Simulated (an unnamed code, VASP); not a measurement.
# KCdCO3F: VASP beside the unnamed code

```
K Cd C O F
1.0
     5.13240    0.00000    0.00000
    -2.56620    4.44479    0.00000
     0.00000    0.00000    4.43240
K Cd C O F
1 1 1 3 1
Direct
  0.00000 0.00000 0.00000
  0.66667 0.33333 0.50000
  0.33333 0.66667 0.50000
  0.18791 0.37581 0.50000
  0.18791 0.81209 0.50000
  0.62419 0.81209 0.50000
  0.66667 0.33333 0.00000
```

Alike in both runs: task electric field gradients; functional r2SCAN; k mesh 5 × 5 × 5; occupations fermi-dirac, width 0.02 eV; no spin polarisation.

|  | VASP | unnamed code |
| --- | --- | --- |
| version | VASP 6.6.1 | unnamed code |
| potentials or method | VASP PAW PBE potentials, release 64 (K_sv, Cd_sv_GW, C, O, F) | plane-wave PAW, scalar-relativistic |
| plane-wave cutoff (eV) | 580 | 500 |
| valence electrons in the cell | 58 | 58 |

The unnamed code gave:

* gap on the k mesh at the Fermi level (eV): 2.48
* rms of the force components (eV/Å): 0.175
* size of Vzz on the site where it differs most (V/Å²): 31.4

Question: What did VASP give for the same quantities?

Answer: gap on the k mesh at the Fermi level (eV): 2.48; rms of the force components (eV/Å): 0.044; size of Vzz on the site where it differs most (V/Å²): 41.1.

VASP's potentials were made for PBE, not for r2SCAN. Atom by atom the forces differ by 0.131 eV/Å (rms over components). One of these differences is far larger than is usual between the two programs; its cause wasn't traced.

How long it took:

|  | VASP | unnamed code |
| --- | --- | --- |
| wall time | not given | 23 s |
| run on | 1 core | 1 thread |
| processor | Intel Xeon Platinum 8488C (Sapphire Rapids) | Arm Neoverse V1 |
| launch command | `mpirun -np 1 vasp_std > vasp.out` | `dft run input.yaml --threads 1 --pin off --max-ram 3072MiB --backend cpu --events-out ev --progress --plain --runs-dir out` |

Each run was timed once on a shared host, so it is rough. A run may also have computed things that aren't shown. The unnamed code was a development build. These times show the scale of the cost.
